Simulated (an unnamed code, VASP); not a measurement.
## One calculation of Ca2I, two programs

```
CELL_PARAMETERS angstrom
0.00000 3.92576 3.92576
3.92576 0.00000 3.92576
3.92576 3.92576 0.00000
ATOMIC_POSITIONS crystal
Ca 0.25000 0.25000 0.25000
Ca 0.75000 0.75000 0.75000
I 0.00000 0.00000 0.00000
```

Alike in both runs: functional PBE; k mesh 10 × 10 × 10; occupations gaussian, width 0.1 eV; no spin polarisation.

The unnamed code relaxed the structure, and its values are those at the end. VASP's run is a single point on that final structure, the one shown.

|  | VASP | unnamed code |
| --- | --- | --- |
| version | VASP 6.6.1 | unnamed code |
| potentials or method | VASP PAW PBE potentials, release 64 (Ca_sv, I) | scalar-relativistic, plane waves, PAW |
| plane-wave cutoff (eV) | 520 | 420 |
| valence electrons in the cell | 27 | 37 |

|  | VASP | unnamed code | unnamed code less VASP |
| --- | --- | --- | --- |
| gap on the k mesh at the Fermi level (eV) | none | none | - |
| pressure (GPa) | 0.0 | 0.0 | -0.02 |

A gap of «none» marks a metal or a gap that the smearing closes. VASP's potentials hold 27 valence electrons a cell and the unnamed code's 37, so a difference there can come from the potentials and not from the codes.

Spin-orbit coupling is off throughout.

Time and hardware:

- unnamed code: 39 s of wall time on 1 thread of an Intel Xeon Platinum 8259CL (Skylake/Cascade Lake), started by `dft run input.yaml --threads 1 --pin off --max-ram 2560MiB --backend cpu --events-out ev --progress --plain --runs-dir out`.

Each time is that of a single run on a host shared with other jobs, which can slow it. The unnamed code's time covers its whole relaxation, of 4 steps. The unnamed code was a development build.
